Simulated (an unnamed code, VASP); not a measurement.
## One calculation of MgO, two programs

```
Mg O
1.0
     2.98043    0.00000    0.00000
     0.00000    2.98043    0.00000
     0.00000    0.00000   34.96734
Mg O
10 10
Direct
  0.50000 0.50000 0.22943
  0.00000 0.00000 0.28893
  0.50000 0.50000 0.34935
  0.00000 0.00000 0.40959
  0.50000 0.50000 0.46987
  0.00000 0.00000 0.53013
  0.50000 0.50000 0.59041
  0.00000 0.00000 0.65065
  0.50000 0.50000 0.71107
  0.00000 0.00000 0.77057
  0.00000 0.00000 0.22808
  0.50000 0.50000 0.28916
  0.00000 0.00000 0.34931
  0.50000 0.50000 0.40960
  0.00000 0.00000 0.46986
  0.50000 0.50000 0.53014
  0.00000 0.00000 0.59040
  0.50000 0.50000 0.65069
  0.00000 0.00000 0.71084
  0.50000 0.50000 0.77192
```

Alike in both runs: functional PBEsol; k mesh 8 × 8 × 1; occupations gaussian, width 0.05 eV; no spin polarisation.

The unnamed code relaxed the structure, and its values are those at the end. VASP's run is a single point on that final structure, the one shown.

|  | VASP | unnamed code |
| --- | --- | --- |
| version | VASP 6.6.1 | unnamed code |
| potentials or method | VASP PAW PBE potentials, release 64 (Mg, O) | plane-wave PAW, scalar-relativistic |
| plane-wave cutoff (eV) | 520 | 420 |
| valence electrons in the cell | 80 | 160 |

The unnamed code gave:

```
gap on the k mesh at the Fermi level (eV) : 3.76
rms of the force components (eV/Å)        : 0.000
```

Question: What did VASP give for the same quantities?

Answer: gap on the k mesh at the Fermi level (eV): 3.74; rms of the force components (eV/Å): 0.004.

VASP's potentials were made for PBE, not for PBEsol, and the unnamed code warns of the same on its side. VASP's potentials hold 80 valence electrons a cell and the unnamed code's 160, so a difference there can come from the potentials and not from the codes.

Time and hardware:

- unnamed code: 29 s of wall time on 8 threads of an Arm Neoverse V1, started by `dft run input.yaml --threads 8 --pin off --max-ram 18432MiB --backend cpu --events-out ev --progress --plain --runs-dir out`.

Each run was timed once on a shared host, so it is rough. The unnamed code's time covers its whole relaxation, of 4 steps. The unnamed code was a development build. These times show the scale of the cost.
